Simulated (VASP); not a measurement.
A run of VASP 6.6.1:

INCAR

```
SYSTEM = YbP
  ALGO = Normal
  EDIFF = 1E-6
  ENCUT = 600
  GGA = CA
  GGA_COMPAT = .False.
  ISIF = 2
  ISMEAR = 0
  LASPH = .True.
  LCHARG = .False.
  LMAXMIX = 6
  LREAL = .False.
  LWAVE = .False.
  NBANDS = 22
  NELM = 200
  PREC = Accurate
  SIGMA = 0.3
```

KPOINTS

```
k-points
0
Gamma
  7 7 7
  0 0 0
```

File POSCAR:

```
YbP
1.0
    0.0000000000      2.7381859419      2.7381859419
    2.7381859419      0.0000000000      2.7381859419
    2.7381859419      2.7381859419      0.0000000000
Yb P
1 1
Direct
    0.5000000000      0.5000000000      0.5000000000
    0.0000000000      0.0000000000      0.0000000000
```

Potentials or basis: VASP PAW PBE potentials, release 64 (Yb, P).

Run with:

```sh
$ cat potpaw_PBE.64/Yb/POTCAR potpaw_PBE.64/P/POTCAR > POTCAR
$ mpirun -np 1 vasp_std > vasp.out
```

Hardware: 1 thread of Intel Xeon 8259CL (shared host).

Task: How long does it take, and how much memory?

Result: Wall time 86 s on 1 thread of Intel Xeon 8259CL (shared host), peak memory 0.15 GiB. Counts: scf iterations 30, k points 20.
